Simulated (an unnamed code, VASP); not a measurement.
**One calculation of SrAl2GeS4, two programs**

The input INCAR:

```
PREC = Accurate ; ENCUT = 520
EDIFF = 1E-6 ; ISMEAR = -1
SIGMA = 0.0151 ; LREAL = F
LASPH = T ; NELM = 60
ALGO = Normal ; ISIF = 2
LWAVE = F ; LCHARG = T
GGA = PE ; LELF = T
LVHAR = T ; NBANDS = 37
```

File KPOINTS:

```
Automatic mesh
0
Gamma
  7 7 7
```

POSCAR

```
SrAl2GeS4
1.0
   -3.3430870000      3.3430870000      3.9252390000
    3.3430870000     -3.3430870000      3.9252390000
    3.3430870000      3.3430870000     -3.9252390000
Ge Al S Sr
1 2 4 1
Direct
    0.5000000000      0.5000000000      0.0000000000
    0.7500000000      0.2500000000      0.5000000000
    0.2500000000      0.7500000000      0.5000000000
    0.5323000000      0.5323000000      0.3766000000
    0.4677000000      0.8443000000      0.0000000000
    0.1557000000      0.1557000000      0.6234000000
    0.8443000000      0.4677000000      0.0000000000
    0.0000000000      0.0000000000      0.0000000000
```

Input for the unnamed code:

```yaml
crystal:
  lattice:
    - [-3.343087, 3.343087, 3.925239]
    - [3.343087, -3.343087, 3.925239]
    - [3.343087, 3.343087, -3.925239]
  atoms:
    - { symbol: Ge, position: [0.5, 0.5, 0.0] }
    - { symbol: Al, position: [0.75, 0.25, 0.5] }
    - { symbol: Al, position: [0.25, 0.75, 0.5] }
    - { symbol: S, position: [0.5323, 0.5323, 0.3766] }
    - { symbol: S, position: [0.4677, 0.8443, 0.0] }
    - { symbol: S, position: [0.1557, 0.1557, 0.6234] }
    - { symbol: S, position: [0.8443, 0.4677, 0.0] }
    - { symbol: Sr, position: [0.0, 0.0, 0.0] }
  symmetry: { tolerance: 0.0003 }
kpoints:
  mp_grid: { grid: [7, 7, 7], shift: [0, 0, 0] }
  band_path:
    path:
      - [0.0, 0.0, 0.0]
      - [0.0, 0.0, 0.5]
      - [0.25, 0.25, 0.25]
      - [0.0, 0.5, 0.0]
      - [0.0, 0.0, 0.0]
      - [0.5, 0.5, -0.5]
      - [0.43134399, 0.56865601, -0.43134399]
      - [-0.43134399, 0.43134399, 0.43134399]
      - [0.0, 0.0, 0.0]
      - [0.0, 0.0, 0.5]
      - [-0.36268797, 0.36268797, 0.5]
    npoints: 6
magnetization:
  spin_polarized: false
scf:
  occupations: { method: fermi_dirac, width: 0.0151 }
  lower_state_search: "off"
  max_iter: 200
hamiltonian:
  pseudopotentials: { kind: paw }
  xc: pbe
basis:
  ecutwfc: 420
  fft_grid_basis: typed
output:
  forces: true
  stress: true
  eigenvalues: true
  bader: true
  populations: true
  elf: true
  write_potential: true
  volumetric_format: npy
  dos:
    e_range: [-12, 8]
    de: 0.05
    projected: { site_lists: { Al: [Al], Ge: [Ge], S: [S], Sr: [Sr] } }
checkpoint:
  read: saved_state
```

Alike in both runs: task single point; functional PBE; k mesh 7 × 7 × 7; occupations fermi-dirac, width 0.0151 eV; no spin polarisation.

```csv
,VASP,unnamed code
version,VASP 6.6.1,unnamed code
potentials or method,"VASP PAW PBE potentials, release 64 (Ge_d, Al, S, Sr_sv)",PAW plane waves
plane-wave cutoff (eV),520,420
valence electrons in the cell,54,54
```

The unnamed code gave:

* pressure (GPa): 4.5
* traceless stress, the component that is largest in VASP (GPa): -2.90
* rms of the force components (eV/Å): 0.867

Task: Which values does VASP return?

Result: Pressure (GPa): 4.4; traceless stress, the component that is largest in VASP (GPa): -2.92; rms of the force components (eV/Å): 0.844.

Atom by atom the forces differ by 0.025 eV/Å (rms over components). The functional is the same, so the differences come from potentials, cutoffs and numerics.
